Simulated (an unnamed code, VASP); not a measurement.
# Ga: VASP beside the unnamed code

The input INCAR:

```
SYSTEM = Ga
  ALGO = Normal
  EDIFF = 1E-7
  ENCUT = 520
  ISIF = 2
  ISMEAR = -1
  LASPH = .TRUE.
  LCHARG = .FALSE.
  LREAL = .FALSE.
  LWAVE = .FALSE.
  NBANDS = 20
  NELM = 80
  PREC = Accurate
  SIGMA = 0.08
```

KPOINTS

```
k-points
0
G
  12 12 10
  0 0 0
```

File POSCAR:

```
Ga
1.0
    1.4203998576     -3.9820175319      0.0000000000
    1.4203998576      3.9820175319      0.0000000000
    0.0000000000      0.0000000000      3.1052879646
Ga
2
Direct
    0.8670000000      0.1330000000      0.2500000000
    0.1330000000      0.8670000000      0.7500000000
```

Input for the unnamed code:

```yaml
crystal:
  lattice:
    - [1.4203998576, -3.9820175319, 0.0]
    - [1.4203998576, 3.9820175319, 0.0]
    - [0.0, 0.0, 3.1052879646]
  atoms:
    - { symbol: Ga, position: [0.867, 0.133, 0.25] }
    - { symbol: Ga, position: [0.133, 0.867, 0.75] }
kpoints:
  mp_grid: { grid: [12, 12, 10] }
  band_path:
    path:
      - [0.0, 0.0, 0.0]
      - [-0.5, 0.5, 0.0]
      - [-0.2818093587, 0.7181906413, 0.0]
      - [0.2818093587, 0.2818093587, 0.0]
      - [0.0, 0.0, 0.0]
      - [0.0, 0.0, 0.5]
      - [0.2818093587, 0.2818093587, 0.5]
      - [-0.2818093587, 0.7181906413, 0.5]
      - [-0.5, 0.5, 0.5]
    npoints: 5
scf:
  occupations: { method: fermi_dirac, width: 0.08 }
hamiltonian:
  xc: lda
  pseudopotentials: { kind: all_electron, lapw: { basis_error: 0.001 } }
output:
  forces: true
  stress: true
  eigenvalues: true
```

Change from the starting cell: volume scaled by 0.94.

Alike in both runs: task single point; functional LDA; k mesh 12 × 12 × 10; occupations fermi-dirac, width 0.08 eV; no spin polarisation.

|  | VASP | unnamed code |
| --- | --- | --- |
| version | VASP 6.6.1 | unnamed code |
| potentials or method | VASP PAW LDA potentials, release 64 (Ga_d), cutoff 520 eV | all-electron LAPW, scalar-relativistic |

The unnamed code gave:

* pressure (GPa): -0.6
* traceless stress, the component that is largest in VASP (GPa): -2.57
* rms of the force components (eV/Å): 0.122

Problem. What did VASP give for the same quantities?

Solution. Pressure (GPa): -0.4; traceless stress, the component that is largest in VASP (GPa): -2.58; rms of the force components (eV/Å): 0.124.

LDA's correlation is that of Perdew and Zunger in VASP and of Perdew and Wang (1992) in the unnamed code. Atom by atom the forces differ by 0.002 eV/Å (rms over components). The unnamed code ran all-electron here, and VASP with PAW potentials.

Run times:

|  | VASP | unnamed code |
| --- | --- | --- |
| wall time | not given | 44 s |
| run on | 1 core | 1 thread |
| processor | Intel Xeon Platinum 8259CL (Skylake/Cascade Lake) | Intel Xeon Platinum 8488C (Sapphire Rapids) |
| launch command | `mpirun -np 1 vasp_std > vasp.out` | `dft run input.yaml --threads 1 --pin off --max-ram 3072MiB --backend cpu --events-out ev --progress --plain --runs-dir out` |

Each run was timed once on a shared host, so it is rough. A time includes anything else that the run computed. The unnamed code was a development build.
